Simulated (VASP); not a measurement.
A run of VASP 6.6.1:

File POSCAR:

```
Al2Ru
1.0
    0.0000000000      4.2115916476      3.9405274175
    2.4843666237      0.0000000000      3.9405274175
    2.4843666237      4.2115916476      0.0000000000
Al Ru
4 2
Direct
    0.0790459566      0.4209540434      0.0790459566
    0.4209540434      0.0790459566      0.4209540434
    0.1709540434      0.8290459566      0.1709540434
    0.8290459566      0.1709540434      0.8290459566
    0.7500000000      0.7500000000      0.7500000000
    0.5000000000      0.5000000000      0.5000000000
```

File INCAR.step1:

```
PREC = Accurate ; ENCUT = 520
ISMEAR = 0 ; SIGMA = 0.03
LREAL = F ; LASPH = T
NELM = 100 ; NBANDS = 29
GGA = PE ; ALGO = Normal
EDIFF = 1E-4 ; LWAVE = T
LCHARG = F
```

Contents of INCAR.step2:

```
PREC = Accurate ; ENCUT = 520
EDIFF = 1E-7 ; ISMEAR = 0
SIGMA = 0.03 ; LREAL = F
LASPH = T ; NELM = 100
ALGO = Normal ; ISIF = 2
LWAVE = F ; LCHARG = F
METAGGA = R2SCAN ; LMIXTAU = T
NBANDS = 29 ; ISTART = 1
```

Contents of KPOINTS:

```
Automatic mesh
0
Gamma
  10 10 10
```

Potentials or basis: VASP PAW PBE potentials, release 64 (Al, Ru_pv).

Command:

```sh
$ cat potpaw_PBE.64/Al/POTCAR potpaw_PBE.64/Ru_pv/POTCAR > POTCAR
$ cp INCAR.step1 INCAR
$ mpirun -np 1 vasp_std > vasp.out
$ cp INCAR.step2 INCAR
$ mpirun -np 1 vasp_std > vasp.out
```

Hardware: 1 thread of AMD EPYC (Zen 4) (shared host).

Problem. How long does it take, and how much memory?

Solution. Run time: 40 min on 1 thread of AMD EPYC (Zen 4), with other jobs on the host, peak memory 0.45 GiB. Counts: k points 171.
